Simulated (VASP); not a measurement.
# BaTe (Fm-3m) in VASP: notebook

Runs on BaTe. Level: PBEsol. Tasks: single point.

Everything below comes from runs of VASP 6.6.1. Logs are shortened: lines on timing, memory, paths and dates and some standing lists are left out, and cuts for length are marked.

## (1) The cell of the first run

It takes space group Fm-3m (No. 225, cubic). Conventional cell: a = 6.942 Å, b = 6.942 Å, c = 6.942 Å, α = 90.00°, β = 90.00°, γ = 90.00°. Ba (site symmetry m-3m) has 6 Te at 3.47 Å within 4.6 Å. Te (site symmetry m-3m) has 6 Ba at 3.47 Å within 4.6 Å.

## (2) Single point, PBEsol (41.81 Å³/atom)

The input, INCAR:

```
ALGO = Normal ; EDIFF = 1E-6
ENCUT = 520 ; GGA = PS
ISIF = 2 ; ISMEAR = 0
LASPH = T ; LCHARG = T
LELF = T ; LREAL = F
LVHAR = T ; LWAVE = F
NBANDS = 15 ; NELM = 60
PREC = Accurate ; SIGMA = 0.05
```

The input, KPOINTS:

```
k-points
0
Gamma
  8 8 8
```

The input, POSCAR:

```
BaTe
1.0
    0.0000000000      3.4708873448      3.4708873448
    3.4708873448      0.0000000000      3.4708873448
    3.4708873448      3.4708873448      0.0000000000
Ba Te
1 1
Direct
    0.5000000000      0.5000000000      0.5000000000
    0.0000000000      0.0000000000      0.0000000000
```

Potentials or basis: VASP PAW PBE potentials, release 64 (Ba_sv, Te).

Command:

```bash
$ cat potpaw_PBE.64/Ba_sv/POTCAR potpaw_PBE.64/Te/POTCAR > POTCAR
$ mpirun -np 1 vasp_std > vasp.out
```

OUTCAR:

```text
EDIFF = 1E-6
   ENCUT = 520
   GGA = PS
   ISIF = 2
   ISMEAR = 0
   LASPH = T
   LREAL = F
   NELM = 60
   PREC = Accurate

 ion  position               nearest neighbor table
   1  0.500  0.500  0.500-   2 3.47   2 3.47   2 3.47   2 3.47   2 3.47   2 3.47
   2  0.000  0.000  0.000-   1 3.47   1 3.47   1 3.47   1 3.47   1 3.47   1 3.47

  LATTYP: Found a face centered cubic cell.
 ALAT       =     6.9417746896

  Lattice vectors:

 A1 = (   0.0000000000,   3.4708873448,   3.4708873448)
 A2 = (   3.4708873448,   0.0000000000,   3.4708873448)
 A3 = (   3.4708873448,   3.4708873448,   0.0000000000)

Analysis of symmetry for initial positions (statically):
=====================================================================
 Subroutine PRICEL returns:
 Original cell was already a primitive cell.

 Routine SETGRP: Setting up the symmetry group for a
 face centered cubic supercell.

 Subroutine GETGRP returns: Found 48 space group operations
 (whereof 48 operations were pure point group operations)
 out of a pool of 48 trial point group operations.

The static configuration has the point symmetry O_h .

Analysis of symmetry for dynamics (positions and initial velocities):
=====================================================================
 Subroutine PRICEL returns:
 Original cell was already a primitive cell.

 Routine SETGRP: Setting up the symmetry group for a
 face centered cubic supercell.

 Subroutine GETGRP returns: Found 48 space group operations
 (whereof 48 operations were pure point group operations)
 out of a pool of 48 trial point group operations.

The dynamic configuration has the point symmetry O_h .

 Subroutine INISYM returns: Found 48 space group operations
 (whereof 48 operations are pure point group operations),
 and found     1 'primitive' translations

----------------------------------------------------------------------------------------

                                     Primitive cell

  volume of cell :      83.6280

  direct lattice vectors                    reciprocal lattice vectors
     0.000000000  3.470887345  3.470887345    -0.144055381  0.144055381  0.144055381
     3.470887345  0.000000000  3.470887345     0.144055381 -0.144055381  0.144055381
     3.470887345  3.470887345  0.000000000     0.144055381  0.144055381 -0.144055381

  length of vectors
     4.908575956  4.908575956  4.908575956     0.249511240  0.249511240  0.249511240

  position of ions in fractional coordinates (direct lattice)
     0.500000000  0.500000000  0.500000000
     0.000000000  0.000000000  0.000000000

  ion indices of the primitive-cell ions
   primitive index   ion index
                 1           1
                 2           2

----------------------------------------------------------------------------------------

 KPOINTS: k-points

Automatic generation of k-mesh.
 Grid dimensions read from file:
 generate k-points for:    8    8    8

 Generating k-lattice:

  Cartesian coordinates                     Fractional coordinates (reciprocal lattice)
    -0.018006923  0.018006923  0.018006923     0.125000000  0.000000000  0.000000000
     0.018006923 -0.018006923  0.018006923     0.000000000  0.125000000  0.000000000
     0.018006923  0.018006923 -0.018006923     0.000000000  0.000000000  0.125000000

  Length of vectors
     0.031188905  0.031188905  0.031188905

  Shift w.r.t. Gamma in fractional coordinates (k-lattice)
     0.000000000  0.000000000  0.000000000

 Subroutine IBZKPT returns following result:
 ===========================================

 Found     29 irreducible k-points:

 Following reciprocal coordinates:
            Coordinates               Weight
  0.000000  0.000000  0.000000      1.000000
  0.125000  0.000000  0.000000      8.000000
  0.250000  0.000000  0.000000      8.000000
  0.375000  0.000000  0.000000      8.000000
  0.500000  0.000000  0.000000      4.000000
  0.125000  0.125000  0.000000      6.000000
[... 16 lines left out ...]
  0.500000  0.250000  0.125000     48.000000
 -0.375000  0.250000  0.125000     24.000000
 [... further k-points ...]
   k-points           NKPTS =     29   k-points in BZ     NKDIM =     29   number of bands    NBANDS=     15
   number of dos      NEDOS =    301   number of ions     NIONS =      2
   total plane-waves  NPLWV =  64000
   dimension x,y,z NGX =    40 NGY =   40 NGZ =   40
   dimension x,y,z NGXF=    80 NGYF=   80 NGZF=   80
   ions per type =               1   1
   NGX,Y,Z   is equivalent  to a cutoff of  13.55, 13.55, 13.55 a.u.
   NGXF,Y,Z  is equivalent  to a cutoff of  27.09, 27.09, 27.09 a.u.
 SYSTEM =  unknown system
   PREC   = accura    normal or accurate (medium, high low for compatibility)
   ISTART =      0    job   : 0-new  1-cont  2-samecut
   ICHARG =      2    charge: 1-file 2-atom 10-const
   ISPIN  =      1    spin polarized calculation?
   LNONCOLLINEAR =      F non collinear calculations
   LSORBIT =      F    spin-orbit coupling
   LASPH  =      T    aspherical Exc in radial PAW
   ENCUT  =  520.0 eV  38.22 Ry    6.18 a.u.   9.13  9.13  9.13*2*pi/ulx,y,z
   NELM   =     60;   NELMIN=  2; NELMDL= -5     # of ELM steps
   EDIFF  = 0.1E-05   stopping-criterion for ELM
   LREAL  =      F    real-space projection
   EDIFFG = 0.1E-04   stopping-criterion for IOM
   NSW    =      0    number of steps for IOM
   IBRION =     -1    ionic relax: 0-MD 1-quasi-New 2-CG
   NFREE  =      0    steps in history (QN), initial steepest desc. (CG)
   ISIF   =      2    stress and relaxation
   ISYM   =      2    0-nonsym 1-usesym 2-fastsym
   POTIM  = 0.5000    time-step for ionic-motion
   TEBEG  =    0.0;   TEEND  =   0.0 temperature during run
   PSTRESS=    0.0 pullay stress
   NELECT =      16.0000    total number of electrons
   NUPDOWN=      -1.0000    fix difference up-down
   EMIN   =  10.00;   EMAX   =-10.00  energy-range for DOS
   EFERMI =   0.00;   METHOD = LEGACY
   ISMEAR =     0;   SIGMA  =   0.05  broadening in eV -4-tet -1-fermi 0-gaus
   EFERMI_NEDOS =   21; number of points for ismear=-14 and -15
   IALGO  =     38    algorithm
   IMIX   =      4    mixing-type and parameters
     AMIX     =   0.40;   BMIX     =  1.00
     AMIX_MAG =   1.60;   BMIX_MAG =  1.00
  volume/ion in A,a.u.               =      41.81       282.17
  Fermi-wavevector in a.u.,A,eV,Ry     =   0.943331  1.782638 12.107474  0.889874
  Thomas-Fermi vector in A             =   2.071028
   LORBIT       =      0    0 simple, 1 ext, 2 COOP (PROOUT), +10 PAW based schemes
   GGA     = PS    functional components
   LHFCALC =     F    Hartree Fock is set to
   AEXX    =    0.0000 exact exchange contribution
   IVDW    =     0    specifies the selected vdW correction
   LEPSILON=     F    determine dielectric tensor
   LRPA    =     F    only Hartree local field effects (RPA)
 non-spin polarized calculation
 Gauss-broadening in eV      SIGMA  =   0.05
  energy-cutoff  :      520.00
  volume of cell :       83.63
 maximum number of plane-waves:      2272
 NGX is ok and might be reduce to    40

 number of electron      16.0000000 magnetization

 Free energy of the ion-electron system (eV)
  ---------------------------------------------------
  ext. energy  EPLUGINS =         0.00000000
  ---------------------------------------------------
  free energy    TOTEN  =        -9.19081802 eV

  energy without entropy =       -9.19081802  energy(sigma->0) =       -9.19081802

 E-fermi :   2.5506     XC(G=0):  -8.5116

 val. band max:        2.3133306781   @ k =   0.0000   0.0000   0.0000
 cond. band min:       3.6861369343   @ k =   0.5000   0.5000   0.0000
 fundamental gap:      1.3728062561
 Fermi energy:         2.5505621858

 k-point     1 :       0.0000    0.0000    0.0000
  band No.  band energies     occupation
      1     -24.6044      2.00000
      2      -9.7491      2.00000
      3      -9.7491      2.00000
      4      -9.7491      2.00000
      5      -7.3231      2.00000
      6       2.3133      2.00000
      7       2.3133      2.00000
      8       2.3133      2.00000
      9       5.1609      0.00000
     10       5.1609      0.00000
     11       5.1609      0.00000
     12       5.1642      0.00000
     13       5.8336      0.00000
     14       5.8336      0.00000
     15       9.1500      0.00000

 k-point     2 :       0.1250    0.0000    0.0000
  band No.  band energies     occupation
      1     -24.6021      2.00000
      2      -9.8365      2.00000
      3      -9.7510      2.00000
      4      -9.7510      2.00000
      5      -7.1912      2.00000
      6       1.7631      2.00000
      7       2.0600      2.00000
      8       2.0600      2.00000
      9       5.1731      0.00000
     10       5.3646      0.00000
     11       5.3646      0.00000
     12       5.8734      0.00000
     13       6.3031      0.00000
     14       6.3031      0.00000
     15       9.6682      0.00000

 k-point     3 :       0.2500    0.0000    0.0000
  band No.  band energies     occupation
      1     -24.5966      2.00000
      2     -10.0207      2.00000
      3      -9.7556      2.00000
      4      -9.7556      2.00000
      5      -6.8932      2.00000
      6       0.8692      2.00000
      7       1.5972      2.00000
      8       1.5972      2.00000
      9       5.3452      0.00000
     10       5.9039      0.00000
     11       5.9039      0.00000
     12       7.1538      0.00000
     13       7.4382      0.00000
     14       7.4382      0.00000
     15      10.5932      0.00000
[... 343 lines left out ...]
 k-point    23 :       0.5000    0.2500    0.1250
  band No.  band energies     occupation
      1     -24.5881      2.00000
      2     -10.1030      2.00000
      3      -9.8376      2.00000
      4      -9.7826      2.00000
      5      -6.7292      2.00000
      6       0.4446      2.00000
      7       1.2403      2.00000
      8       1.4768      2.00000
      9       5.3119      0.00000
     10       6.8265      0.00000
     11       7.1673      0.00000
     12       7.3429      0.00000
     13       7.9760      0.00000
     14       9.6447      0.00000
     15       9.9437      0.00000

 k-point    24 :      -0.3750    0.2500    0.1250
  band No.  band energies     occupation
      1     -24.5862      2.00000
      2     -10.1316      2.00000
      3      -9.8406      2.00000
      4      -9.7936      2.00000
      5      -6.6826      2.00000
      6       0.3990      2.00000
      7       1.2299      2.00000
      8       1.2551      2.00000
      9       5.9449      0.00000
     10       6.2338      0.00000
     11       7.5498      0.00000
     12       7.8195      0.00000
     13       8.3415      0.00000
     14       9.1954      0.00000
     15      10.4102      0.00000

 [... further k-points ...]

------------------------ aborting loop because EDIFF is reached ----------------------------------------

  FORCE on cell =-STRESS in cart. coord.  units (eV):
  Direction    XX          YY          ZZ          XY          YZ          ZX
  --------------------------------------------------------------------------------------
  -------------------------------------------------------------------------------------
  Total        0.1982083      0.1982083      0.1982083     -0.0000000      0.0000000      0.0000000
  in kB        3.7973519      3.7973519      3.7973519     -0.0000000      0.0000000      0.0000000
  external PRESSURE =       3.7973519 kB  Pullay stress =       0.0000000 kB

 VOLUME and BASIS-vectors are now :
 -----------------------------------------------------------------------------
  energy-cutoff  :      520.00
  volume of cell :       83.63
      direct lattice vectors                 reciprocal lattice vectors
     0.000000000  3.470887345  3.470887345    -0.144055381  0.144055381  0.144055381
     3.470887345  0.000000000  3.470887345     0.144055381 -0.144055381  0.144055381
     3.470887345  3.470887345  0.000000000     0.144055381  0.144055381 -0.144055381

 POSITION                                       TOTAL-FORCE (eV/Angst)
 -----------------------------------------------------------------------------------
      3.47089      3.47089      3.47089        -0.000000     -0.000000      0.000000
      0.00000      0.00000      0.00000         0.000000      0.000000      0.000000
 -----------------------------------------------------------------------------------
    total drift:                                0.000000     -0.000000      0.000000

  FREE ENERGIE OF THE ION-ELECTRON SYSTEM (eV)
  ---------------------------------------------------
  free  energy   TOTEN  =        -9.1908180167 eV

  energy  without entropy=       -9.1908180167  energy(sigma->0) =       -9.19081802
```

Run time: 70 s. Hardware: 1 thread of Oxide Virtual Turin-like, shared host; peak memory 0.21 GiB.

What came out:

* Free energy: -9.1908 eV
* Pressure: 0.4 GPa
* Band gap on the k mesh: 1.37 eV (least direct gap 1.76 eV)

Caveat: the PAW data sets were made with another functional, which shifts forces and pressure a little; spin-orbit coupling is left out, which moves the levels of the heavy elements. A k mesh can miss the band edges.

## (3) Single point, PBEsol (42.65 Å³/atom)

This run uses another cell than the first one, of 42.65 Å³/atom.

The input, INCAR:

```
SYSTEM = BaTe
  ALGO = Normal
  EDIFF = 1E-6
  ENCUT = 520
  GGA = PS
  ISIF = 2
  ISMEAR = 0
  LASPH = .True.
  LCHARG = .False.
  LREAL = .False.
  LWAVE = .False.
  NBANDS = 15
  NELM = 60
  PREC = Accurate
  SIGMA = 0.05
```

The input, KPOINTS:

```
k-points
0
Gamma
  8 8 8
  0 0 0
```

The input, POSCAR:

```
BaTe
1.0
    0.0000000000      3.4938740236      3.4938740236
    3.4938740236      0.0000000000      3.4938740236
    3.4938740236      3.4938740236      0.0000000000
Ba Te
1 1
Direct
    0.5000000000      0.5000000000      0.5000000000
    0.0000000000      0.0000000000      0.0000000000
```

Potentials or basis: VASP PAW PBE potentials, release 64 (Ba_sv, Te).

Command:

```bash
$ cat potpaw_PBE.64/Ba_sv/POTCAR potpaw_PBE.64/Te/POTCAR > POTCAR
$ mpirun -np 1 vasp_std > vasp.out
```

OUTCAR:

```text
SYSTEM = BaTe
   EDIFF = 1E-6
   ENCUT = 520
   GGA = PS
   ISIF = 2
   ISMEAR = 0
   LASPH = .True.
   LREAL = .False.
   NELM = 60
   PREC = Accurate

 ion  position               nearest neighbor table
   1  0.500  0.500  0.500-   2 3.49   2 3.49   2 3.49   2 3.49   2 3.49   2 3.49
   2  0.000  0.000  0.000-   1 3.49   1 3.49   1 3.49   1 3.49   1 3.49   1 3.49

  LATTYP: Found a face centered cubic cell.
 ALAT       =     6.9877480472

  Lattice vectors:

 A1 = (   0.0000000000,   3.4938740236,   3.4938740236)
 A2 = (   3.4938740236,   0.0000000000,   3.4938740236)
 A3 = (   3.4938740236,   3.4938740236,   0.0000000000)

Analysis of symmetry for initial positions (statically):
=====================================================================
 Subroutine PRICEL returns:
 Original cell was already a primitive cell.

 Routine SETGRP: Setting up the symmetry group for a
 face centered cubic supercell.

 Subroutine GETGRP returns: Found 48 space group operations
 (whereof 48 operations were pure point group operations)
 out of a pool of 48 trial point group operations.

The static configuration has the point symmetry O_h .
[... 175 lines left out ...]
      5      -7.4048      2.00000
      6       2.1863      2.00000
      7       2.1863      2.00000
      8       2.1863      2.00000
      9       4.9598      0.00000
     10       5.0488      0.00000
     11       5.0488      0.00000
     12       5.0488      0.00000
     13       5.6996      0.00000
     14       5.6996      0.00000
[... 401 lines left out ...]
      2     -10.2678      2.00000
      3     -10.0045      2.00000
      4      -9.9613      2.00000
      5      -6.8081      2.00000
      6       0.3153      2.00000
      7       1.1285      2.00000
      8       1.1599      2.00000
      9       5.8080      0.00000
     10       6.0916      0.00000
     11       7.3729      0.00000
     12       7.6202      0.00000
     13       8.1294      0.00000
     14       8.9856      0.00000
     15      10.2036      0.00000

 [... further k-points ...]

------------------------ aborting loop because EDIFF is reached ----------------------------------------

  FORCE on cell =-STRESS in cart. coord.  units (eV):
  Direction    XX          YY          ZZ          XY          YZ          ZX
  --------------------------------------------------------------------------------------
  -------------------------------------------------------------------------------------
  Total       -0.1346272     -0.1346272     -0.1346272      0.0000000      0.0000000     -0.0000000
  in kB       -2.5286663     -2.5286663     -2.5286663      0.0000000      0.0000000     -0.0000000
  external PRESSURE =      -2.5286663 kB  Pullay stress =       0.0000000 kB

 VOLUME and BASIS-vectors are now :
 -----------------------------------------------------------------------------
  energy-cutoff  :      520.00
  volume of cell :       85.30
      direct lattice vectors                 reciprocal lattice vectors
     0.000000000  3.493874024  3.493874024    -0.143107621  0.143107621  0.143107621
     3.493874024  0.000000000  3.493874024     0.143107621 -0.143107621  0.143107621
     3.493874024  3.493874024  0.000000000     0.143107621  0.143107621 -0.143107621

 POSITION                                       TOTAL-FORCE (eV/Angst)
 -----------------------------------------------------------------------------------
      3.49387      3.49387      3.49387        -0.000000      0.000000     -0.000000
      0.00000      0.00000      0.00000         0.000000     -0.000000      0.000000
 -----------------------------------------------------------------------------------
    total drift:                                0.000000     -0.000000      0.000000

  FREE ENERGIE OF THE ION-ELECTRON SYSTEM (eV)
  ---------------------------------------------------
  free  energy   TOTEN  =        -9.1914390981 eV

  energy  without entropy=       -9.1914390981  energy(sigma->0) =       -9.19143910
```

stdout:

```text
POSCAR found type information on POSCAR BaTe
 POSCAR found :  2 types and       2 ions
 scaLAPACK will be used
 -----------------------------------------------------------------------------
|                                                                             |
|                                                                             |
|     You enforced a specific xc type in the INCAR file but a different       |
|     I HOPE YOU KNOW WHAT YOU ARE DOING!                                     |
|                                                                             |
 -----------------------------------------------------------------------------

 LDA part: xc-table for (Slater+PW92), standard interpolation
 POSCAR, INCAR and KPOINTS ok, starting setup
 FFT: planning ... GRIDC
 FFT: planning ... GRID_SOFT
 FFT: planning ... GRID
 WAVECAR not read
 entering main loop
```

Run time: 69 s. Hardware: 1 thread of Oxide Virtual Turin-like, shared host; peak memory 0.22 GiB.

What came out:

```yaml
Free_energy: -9.1914 eV
Pressure: -0.3 GPa
Band_gap_on_the_k_mesh: 1.42 eV (least direct gap 1.81 eV)
```

Caveat: the PAW data sets were made with another functional, which shifts forces and pressure a little; spin-orbit coupling is left out, which moves the levels of the heavy elements. A k mesh can miss the band edges.
